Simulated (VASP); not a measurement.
# AlP (m): single point with PBE

The system is AlP (m).

```
CELL_PARAMETERS angstrom
3.88111 0.00000 0.00000
0.00000 5.48872 0.00000
0.00000 0.00000 3.90323
ATOMIC_POSITIONS crystal
Al 0.00000 0.00043 0.00000
Al 0.50000 0.50043 0.50000
P 0.00000 0.24957 0.50000
P 0.50000 0.74957 0.00000
```

| Property | Result |
| --- | --- |
| Program | VASP 6.6.1 |
| Task | single point |
| Functional | PBE |
| Potentials or basis | VASP PAW PBE potentials, release 64 (Al, P) |
| Cutoff | 500 eV |
| k mesh | 8 × 6 × 8 |
| Occupations | gaussian, width 0.02 eV |
| Spin | no spin polarisation |

```json
{
 "Pressure": "0.3 GPa",
 "Band gap on the k mesh": "1.59 eV"
}
```

Stress tensor (GPa, compression positive):
```
 0.58  0.00  0.00
 0.00  0.41  0.00
 0.00  0.00 -0.10
```

Levels at points of the mesh, in eV from the valence-band top:
```csv
k point,band 6,band 7,band 8,band 9,band 10,band 11
"(0.00, 0.00, 0.00)",-0.05,-0.01,0.00,1.59,2.44,3.10
"(0.50, 0.00, 0.00)",-2.77,-0.88,-0.88,3.68,3.68,6.01
"(0.00, 0.50, 0.00)",-1.32,-1.26,-1.26,2.83,2.83,4.04
"(0.50, 0.50, 0.00)",-0.80,-0.76,-0.76,2.69,2.69,4.76
"(0.00, 0.00, 0.50)",-2.78,-0.83,-0.83,3.74,3.74,6.06
"(0.50, 0.00, 0.50)",-2.07,-2.07,-2.07,1.61,1.61,2.46
"(0.00, 0.50, 0.50)",-0.76,-0.75,-0.75,2.74,2.74,4.81
"(0.50, 0.50, 0.50)",-3.11,-2.76,-2.76,4.32,4.32,5.84
```

It took 2.1 min on 1 thread of Intel Xeon 8259CL, with other jobs on the host, peak memory 0.25 GiB.

A k mesh can miss the band edges. As with any semilocal functional, this PBE gap is likely too small.
